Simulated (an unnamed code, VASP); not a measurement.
## One calculation of Al6H, two programs

Contents of INCAR:

```
SYSTEM = Al6H
  PREC = Accurate
  ENCUT = 520
  EDIFF = 1E-6
  ISMEAR = 0
  SIGMA = 0.1
  LREAL = .FALSE.
  LASPH = .TRUE.
  NELM = 60
  ALGO = Normal
  ISIF = 2
  LWAVE = .FALSE.
  LCHARG = .FALSE.
  LDIPOL = .TRUE.
  IDIPOL = 3
  DIPOL = 0.5 0.5 0.304
  GGA = PE
  NBANDS = 32
```

The input KPOINTS:

```
regular mesh
0
G
  6 6 1
  0 0 0
```

File POSCAR:

```
Al6H
1.0
    5.7143028096      0.0000000000      0.0000000000
   -2.8571514048      4.9487313980      0.0000000000
    0.0000000000      0.0000000000     22.6016424636
Al H
12 2
Direct
    0.3333333333      0.1666666667      0.1769782885
    0.3333333333      0.6666666667      0.1769782885
    0.8333333333      0.1666666667      0.1769782885
    0.8333333333      0.6666666667      0.1769782885
    0.1666666667      0.3333333333      0.2787817904
    0.1666666667      0.8333333333      0.2787817904
    0.6666666667      0.3333333333      0.2787817904
    0.6666666667      0.8333333333      0.2787817904
    0.0000000000      0.0000000000      0.3805759903
    0.0000000000      0.5000000000      0.3805759903
    0.5000000000      0.0000000000      0.3805759903
    0.5000000000      0.5000000000      0.3805759903
    0.1744755939      0.3489511877      0.4571191001
    0.3255244061      0.6510488123      0.4571191001
```

Input for the unnamed code:

```yaml
crystal:
  lattice:
    - [5.7143028096, 0.0, 0.0]
    - [-2.8571514048, 4.948731398, 0.0]
    - [0.0, 0.0, 22.6016424636]
  atoms:
    - { symbol: Al, position: [0.3333333333, 0.1666666667, 0.1769782885] }
    - { symbol: Al, position: [0.3333333333, 0.6666666667, 0.1769782885] }
    - { symbol: Al, position: [0.8333333333, 0.1666666667, 0.1769782885] }
    - { symbol: Al, position: [0.8333333333, 0.6666666667, 0.1769782885] }
    - { symbol: Al, position: [0.1666666667, 0.3333333333, 0.2787817904] }
    - { symbol: Al, position: [0.1666666667, 0.8333333333, 0.2787817904] }
    - { symbol: Al, position: [0.6666666667, 0.3333333333, 0.2787817904] }
    - { symbol: Al, position: [0.6666666667, 0.8333333333, 0.2787817904] }
    - { symbol: Al, position: [0.0, 0.0, 0.3805759903] }
    - { symbol: Al, position: [0.0, 0.5, 0.3805759903] }
    - { symbol: Al, position: [0.5, 0.0, 0.3805759903] }
    - { symbol: Al, position: [0.5, 0.5, 0.3805759903] }
    - { symbol: H, position: [0.1744755939, 0.3489511877, 0.4571191001] }
    - { symbol: H, position: [0.3255244061, 0.6510488123, 0.4571191001] }
basis:
  ecutwfc: 420
kpoints:
  mp_grid: { grid: [6, 6, 1] }
hamiltonian:
  xc: pbe
scf:
  occupations: { method: gaussian, width: 0.1 }
output:
  forces: true
  eigenvalues: true
efield:
  axis: 3
  dipole_correction: true
  ramp_width: 0.04
```

Alike in both runs: task single point; functional PBE; k mesh 6 × 6 × 1; occupations gaussian, width 0.1 eV; no spin polarisation.

```csv
,VASP,unnamed code
version,VASP 6.6.1,unnamed code
potentials or method,"VASP PAW PBE potentials, release 64 (Al, H)","scalar-relativistic, plane waves, PAW"
plane-wave cutoff (eV),520,420
valence electrons in the cell,38,38
```

```csv
,VASP,unnamed code,unnamed code less VASP
gap on the k mesh at the Fermi level (eV),none,none,-
rms of the force components (eV/Å),0.278,0.277,-0.0003
```

Atom by atom the forces differ by 0.001 eV/Å (rms over components). A gap of «none» marks a metal or a gap that the smearing closes.

How long it took:

|  | unnamed code | VASP |
| --- | --- | --- |
| wall time | 4.8 s | not given |
| run on | 4 threads | 1 core |
| processor | Arm Neoverse V2 | AMD EPYC 9R45 (Zen 5) |
| launch command | `dft run input.yaml --threads 4 --pin off --max-ram 12288MiB --backend cpu --events-out ev --progress --plain --runs-dir out` | `mpirun -np 1 vasp_std > vasp.out` |

Each time is that of a single run on a host shared with other jobs, which can slow it. A run may also have computed things that aren't shown. The unnamed code was a development build. These times show the scale of the cost.
